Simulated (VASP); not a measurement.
# Sb (I4/mmm) in VASP: single point with PBEsol

Aim: the single point of Sb with PBEsol.

Everything below comes from runs of VASP 6.6.1. Logs are shortened: lines on timing, memory, paths and dates and some standing lists are left out, and cuts for length are marked.

### Step 1. The cell of the first run

The structure is tetragonal, space group I4/mmm (No. 139). Conventional cell: a = 3.630 Å, b = 3.630 Å, c = 3.855 Å, α = 90.00°, β = 90.00°, γ = 90.00°. Within 4.2 Å of Sb (site symmetry 4/mmm) lie 14 Sb at 3.21 to 3.85 Å.

### Step 2. Single point, PBEsol (strain -0.030 along x and y, +0.030 along z)

File INCAR:

```
  ALGO = Normal
  EDIFF = 1E-6
  ENCUT = 500
  GGA = PS
  GGA_COMPAT = F
  ISIF = 2
  ISMEAR = 0
  LASPH = T
  LCHARG = T
  LELF = T
  LREAL = F
  LVHAR = T
  LWAVE = F
  NBANDS = 8
  NELM = 120
  PREC = Accurate
  SIGMA = 0.15
```

File KPOINTS:

```
k-points
0
Gamma
  18 18 18
```

File POSCAR:

```
Sb
1.0
   -1.8152006597      1.8152006597      1.9274811129
    1.8152006597     -1.8152006597      1.9274811129
    1.8152006597      1.8152006597     -1.9274811129
Sb
1
Direct
    0.0000000000      0.0000000000      0.0000000000
```

Potentials or basis: VASP PAW PBE potentials, release 64 (Sb).

Started as:

```console
$ cat potpaw_PBE.64/Sb/POTCAR > POTCAR
$ mpirun -np 1 vasp_std > vasp.out
```

OUTCAR:

```text
EDIFF = 1E-6
   ENCUT = 500
   GGA = PS
   ISIF = 2
   ISMEAR = 0
   LASPH = T
   LREAL = F
   NELM = 120
   PREC = Accurate

 ion  position               nearest neighbor table
   1  0.000  0.000  0.000-

  LATTYP: Found a body centered tetragonal cell.
 ALAT       =     3.6304013194
 C/A-ratio  =     1.0618556701

  Lattice vectors:

 A1 = (  -1.8152006597,   1.8152006597,   1.9274811129)
 A2 = (   1.8152006597,  -1.8152006597,   1.9274811129)
 A3 = (   1.8152006597,   1.8152006597,  -1.9274811129)

Analysis of symmetry for initial positions (statically):
=====================================================================
 Subroutine PRICEL returns:
 Original cell was already a primitive cell.

 Routine SETGRP: Setting up the symmetry group for a
 body centered tetragonal supercell.

 Subroutine GETGRP returns: Found 16 space group operations
 (whereof 16 operations were pure point group operations)
 out of a pool of 16 trial point group operations.

The static configuration has the point symmetry D_4h.

Analysis of symmetry for dynamics (positions and initial velocities):
=====================================================================
 Subroutine PRICEL returns:
 Original cell was already a primitive cell.

 Routine SETGRP: Setting up the symmetry group for a
 body centered tetragonal supercell.

 Subroutine GETGRP returns: Found 16 space group operations
 (whereof 16 operations were pure point group operations)
 out of a pool of 16 trial point group operations.

The dynamic configuration has the point symmetry D_4h.

 Subroutine INISYM returns: Found 16 space group operations
 (whereof 16 operations are pure point group operations),
 and found     1 'primitive' translations

----------------------------------------------------------------------------------------

                                     Primitive cell

  volume of cell :      25.4038

  direct lattice vectors                    reciprocal lattice vectors
    -1.815200660  1.815200660  1.927481113     0.000000000  0.275451641  0.259405914
     1.815200660 -1.815200660  1.927481113     0.275451641  0.000000000  0.259405914
     1.815200660  1.815200660 -1.927481113     0.275451641  0.275451641  0.000000000

  length of vectors
     3.210154250  3.210154250  3.210154250     0.378371556  0.378371556  0.389547446

  position of ions in fractional coordinates (direct lattice)
     0.000000000  0.000000000  0.000000000

  ion indices of the primitive-cell ions
   primitive index   ion index
                 1           1

----------------------------------------------------------------------------------------

 KPOINTS: k-points

Automatic generation of k-mesh.
 Grid dimensions read from file:
 generate k-points for:   18   18   18

 Generating k-lattice:

  Cartesian coordinates                     Fractional coordinates (reciprocal lattice)
     0.000000000  0.015302869  0.014411440     0.055555556  0.000000000 -0.000000000
     0.015302869  0.000000000  0.014411440     0.000000000  0.055555556 -0.000000000
     0.015302869  0.015302869  0.000000000     0.000000000  0.000000000  0.055555556

  Length of vectors
     0.021020642  0.021020642  0.021641525

  Shift w.r.t. Gamma in fractional coordinates (k-lattice)
     0.000000000  0.000000000  0.000000000

 Subroutine IBZKPT returns following result:
 ===========================================

 Found    480 irreducible k-points:

 Following reciprocal coordinates:
            Coordinates               Weight
  0.000000  0.000000  0.000000      1.000000
  0.055556  0.000000 -0.000000      8.000000
  0.111111  0.000000 -0.000000      8.000000
  0.166667 -0.000000  0.000000      8.000000
  0.222222  0.000000  0.000000      8.000000
  0.277778  0.000000 -0.000000      8.000000
[... 16 lines left out ...]
 -0.277778  0.055556  0.000000     16.000000
 -0.222222  0.055556  0.000000     16.000000
 [... further k-points ...]
   k-points           NKPTS =    480   k-points in BZ     NKDIM =    480   number of bands    NBANDS=      8
   number of dos      NEDOS =    301   number of ions     NIONS =      1
   total plane-waves  NPLWV =  13824
   dimension x,y,z NGX =    24 NGY =   24 NGZ =   24
   dimension x,y,z NGXF=    48 NGYF=   48 NGZF=   48
   ions per type =               1
   NGX,Y,Z   is equivalent  to a cutoff of  12.43, 12.43, 12.43 a.u.
   NGXF,Y,Z  is equivalent  to a cutoff of  24.86, 24.86, 24.86 a.u.
 SYSTEM =  unknown system
   PREC   = accura    normal or accurate (medium, high low for compatibility)
   ISTART =      0    job   : 0-new  1-cont  2-samecut
   ICHARG =      2    charge: 1-file 2-atom 10-const
   ISPIN  =      1    spin polarized calculation?
   LNONCOLLINEAR =      F non collinear calculations
   LSORBIT =      F    spin-orbit coupling
   LASPH  =      T    aspherical Exc in radial PAW
   ENCUT  =  500.0 eV  36.75 Ry    6.06 a.u.   5.85  5.85  5.85*2*pi/ulx,y,z
   NELM   =    120;   NELMIN=  2; NELMDL= -5     # of ELM steps
   EDIFF  = 0.1E-05   stopping-criterion for ELM
   LREAL  =      F    real-space projection
   EDIFFG = 0.1E-04   stopping-criterion for IOM
   NSW    =      0    number of steps for IOM
   IBRION =     -1    ionic relax: 0-MD 1-quasi-New 2-CG
   NFREE  =      0    steps in history (QN), initial steepest desc. (CG)
   ISIF   =      2    stress and relaxation
   ISYM   =      2    0-nonsym 1-usesym 2-fastsym
   POTIM  = 0.5000    time-step for ionic-motion
   TEBEG  =    0.0;   TEEND  =   0.0 temperature during run
   PSTRESS=    0.0 pullay stress
   NELECT =       5.0000    total number of electrons
   NUPDOWN=      -1.0000    fix difference up-down
   EMIN   =  10.00;   EMAX   =-10.00  energy-range for DOS
   EFERMI =   0.00;   METHOD = LEGACY
   ISMEAR =     0;   SIGMA  =   0.15  broadening in eV -4-tet -1-fermi 0-gaus
   EFERMI_NEDOS =   21; number of points for ismear=-14 and -15
   IALGO  =     38    algorithm
   IMIX   =      4    mixing-type and parameters
     AMIX     =   0.40;   BMIX     =  1.00
     AMIX_MAG =   1.60;   BMIX_MAG =  1.00
  volume/ion in A,a.u.               =      25.40       171.43
  Fermi-wavevector in a.u.,A,eV,Ry     =   0.952281  1.799550 12.338290  0.906839
  Thomas-Fermi vector in A             =   2.080829
   LORBIT       =      0    0 simple, 1 ext, 2 COOP (PROOUT), +10 PAW based schemes
   GGA     = PS    functional components
   LHFCALC =     F    Hartree Fock is set to
   AEXX    =    0.0000 exact exchange contribution
   IVDW    =     0    specifies the selected vdW correction
   LEPSILON=     F    determine dielectric tensor
   LRPA    =     F    only Hartree local field effects (RPA)
 non-spin polarized calculation
 Gauss-broadening in eV      SIGMA  =   0.15
  energy-cutoff  :      500.00
  volume of cell :       25.40
 maximum number of plane-waves:       663
   NGX = 11   NGY = 11   NGZ = 11

 number of electron       5.0000000 magnetization

 Free energy of the ion-electron system (eV)
  ---------------------------------------------------
  ext. energy  EPLUGINS =         0.00000000
  ---------------------------------------------------
  free energy    TOTEN  =        -4.37980613 eV

  energy without entropy =       -4.37220050  energy(sigma->0) =       -4.37600331

 E-fermi :   9.0910     XC(G=0): -10.5841

 val. band max:        9.0892857906   @ k =  -0.2222   0.3889   0.1111
 cond. band min:       9.0933236264   @ k =   0.1667   0.1667   0.1111
 fundamental gap:      0.0040378358
 Fermi energy:         9.0909757700

 k-point     1 :       0.0000    0.0000    0.0000
  band No.  band energies     occupation
      1      -4.2468      2.00000
      2      14.8738      0.00000
      3      15.0908      0.00000
      4      15.0908      0.00000
      5      19.6185      0.00000
      6      19.6185      0.00000
      7      20.4375      0.00000
      8      20.5851      0.00000

 k-point     2 :       0.0556    0.0000   -0.0000
  band No.  band energies     occupation
      1      -4.1797      2.00000
      2      14.3656      0.00000
      3      14.8581      0.00000
      4      14.9451      0.00000
      5      19.2270      0.00000
      6      19.5134      0.00000
      7      20.3513      0.00000
      8      20.4283      0.00000

 k-point     3 :       0.1111    0.0000   -0.0000
  band No.  band energies     occupation
      1      -3.9786      2.00000
      2      12.9634      0.00000
      3      14.2958      0.00000
      4      14.7891      0.00000
      5      18.5270      0.00000
      6      18.9228      0.00000
      7      20.2757      0.00000
      8      20.5957      0.00000

 k-point     4 :       0.1667   -0.0000    0.0000
  band No.  band energies     occupation
      1      -3.6446      2.00000
      2      11.2557      0.00000
      3      13.6129      0.00000
      4      14.5599      0.00000
      5      17.8767      0.00000
      6      18.2810      0.00000
      7      20.0524      0.00000
      8      20.9133      0.00000

 k-point     5 :       0.2222    0.0000    0.0000
  band No.  band energies     occupation
      1      -3.1799      2.00000
      2       9.4937      0.00015
      3      12.9360      0.00000
      4      14.2765      0.00000
      5      17.3110      0.00000
      6      17.7188      0.00000
      7      20.0812      0.00000
      8      21.3229      0.00000

 k-point     6 :       0.2778    0.0000   -0.0000
  band No.  band energies     occupation
      1      -2.5899      2.00000
      2       7.7818      2.00000
      3      12.3306      0.00000
      4      13.9801      0.00000
      5      16.8406      0.00000
      6      17.2551      0.00000
      7      20.3292      0.00000
      8      21.8313      0.00000

 k-point     7 :       0.3333   -0.0000    0.0000
  band No.  band energies     occupation
      1      -1.8867      2.00000
      2       6.1779      2.00000
      3      11.8329      0.00000
      4      13.7108      0.00000
      5      16.4725      0.00000
      6      16.8941      0.00000
      7      20.7461      0.00000
      8      22.4439      0.00000

 k-point     8 :       0.3889    0.0000    0.0000
  band No.  band energies     occupation
      1      -1.1025      2.00000
      2       4.7380      2.00000
      3      11.4645      0.00000
      4      13.4990      0.00000
      5      16.2097      0.00000
      6      16.6364      0.00000
      7      21.2816      0.00000
      8      23.1488      0.00000

 k-point     9 :       0.4444    0.0000    0.0000
  band No.  band energies     occupation
      1      -0.3412      2.00000
      2       3.5788      2.00000
      3      11.2387      0.00000
      4      13.3647      0.00000
      5      16.0523      0.00000
      6      16.4820      0.00000
      7      21.8608      0.00000
      8      23.7417      0.00000

 k-point    10 :       0.5000   -0.0000    0.0000
  band No.  band energies     occupation
      1       0.0447      2.00000
      2       3.0595      2.00000
      3      11.1626      0.00000
      4      13.3187      0.00000
      5      16.0000      0.00000
      6      16.4305      0.00000
      7      22.2043      0.00000
      8      23.5392      0.00000
[... 78 lines left out ...]
 k-point    18 :       0.4444    0.0556   -0.0000
  band No.  band energies     occupation
      1      -0.0337      2.00000
      2       3.2736      2.00000
      3      10.8034      0.00000
      4      12.9487      0.00000
      5      16.2855      0.00000
      6      17.0676      0.00000
      7      22.0658      0.00000
      8      23.5552      0.00000

 k-point    19 :       0.5000    0.0556    0.0000
  band No.  band energies     occupation
      1      -0.0081      2.00000
      2       3.2395      2.00000
      3      10.8221      0.00000
      4      12.9384      0.00000
      5      16.2950      0.00000
      6      17.0250      0.00000
      7      21.4962      0.00000
      8      24.1606      0.00000

 k-point    20 :      -0.4444    0.0556   -0.0000
  band No.  band energies     occupation
      1      -0.6355      2.00000
      2       4.1222      2.00000
      3      10.9922      0.00000
      4      13.0251      0.00000
      5      16.4064      0.00000
      6      17.0743      0.00000
      7      20.8494      0.00000
      8      24.3150      0.00000

 k-point    21 :      -0.3889    0.0556    0.0000
  band No.  band energies     occupation
      1      -1.4275      2.00000
      2       5.4290      2.00000
      3      11.3102      0.00000
      4      13.2010      0.00000
      5      16.6194      0.00000
      6      17.2122      0.00000
      7      20.2925      0.00000
      8      23.6259      0.00000

 k-point    22 :      -0.3333    0.0556    0.0000
  band No.  band energies     occupation
      1      -2.1788      2.00000
      2       6.9437      2.00000
      3      11.7684      0.00000
      4      13.4511      0.00000
      5      16.9324      0.00000
      6      17.4299      0.00000
      7      19.8802      0.00000
      8      22.9292      0.00000

 k-point    23 :      -0.2778    0.0556    0.0000
  band No.  band energies     occupation
      1      -2.8304      2.00000
      2       8.5877      2.00000
      3      12.3541      0.00000
      4      13.7508      0.00000
      5      17.3394      0.00000
      6      17.7125      0.00000
      7      19.6584      0.00000
      8      22.3000      0.00000

 k-point    24 :      -0.2222    0.0556    0.0000
  band No.  band energies     occupation
      1      -3.3620      2.00000
      2      10.3032      0.00000
      3      13.0455      0.00000
      4      14.0645      0.00000
      5      17.8171      0.00000
      6      18.0506      0.00000
      7      19.6698      0.00000
      8      21.6898      0.00000

 [... further k-points ...]

------------------------ aborting loop because EDIFF is reached ----------------------------------------

  FORCE on cell =-STRESS in cart. coord.  units (eV):
  Direction    XX          YY          ZZ          XY          YZ          ZX
  --------------------------------------------------------------------------------------
  -------------------------------------------------------------------------------------
  Total        0.3800611      0.3800611      0.0250399      0.0000000      0.0000000      0.0000000
  in kB       23.9698082     23.9698082      1.5792223      0.0000000      0.0000000      0.0000000
  external PRESSURE =      16.5062796 kB  Pullay stress =       0.0000000 kB

 VOLUME and BASIS-vectors are now :
 -----------------------------------------------------------------------------
  energy-cutoff  :      500.00
  volume of cell :       25.40
      direct lattice vectors                 reciprocal lattice vectors
    -1.815200660  1.815200660  1.927481113     0.000000000  0.275451641  0.259405914
     1.815200660 -1.815200660  1.927481113     0.275451641  0.000000000  0.259405914
     1.815200660  1.815200660 -1.927481113     0.275451641  0.275451641  0.000000000

 POSITION                                       TOTAL-FORCE (eV/Angst)
 -----------------------------------------------------------------------------------
      0.00000      0.00000      0.00000         0.000000     -0.000000      0.000000
 -----------------------------------------------------------------------------------
    total drift:                                0.000000      0.000000      0.000000

  FREE ENERGIE OF THE ION-ELECTRON SYSTEM (eV)
  ---------------------------------------------------
  free  energy   TOTEN  =        -4.3798061273 eV

  energy  without entropy=       -4.3722004992  energy(sigma->0) =       -4.37600331
```

Run time: 24 s. Hardware: 1 thread of Intel Xeon (Emerald Rapids), shared host; peak memory 0.21 GiB.

Results:

| Property | Result |
| --- | --- |
| Free energy | -4.3798 eV |
| Pressure | 1.7 GPa |
| Band gap on the k mesh | zero (an odd number of electrons rules out a gap without spin polarisation) |

Stress tensor (GPa, compression positive):
```
2.40 0.00 0.00
0.00 2.40 0.00
0.00 0.00 0.16
```

Caveat: the cell differs from its parent crystal (strain -0.030 along x and y, +0.030 along z); the PAW data sets were made with another functional, which shifts forces and pressure a little; spin-orbit coupling is left out, which moves the levels of the heavy elements; an odd number of electrons without spin polarisation forces a metal; a magnetic or distorted state may lie lower.
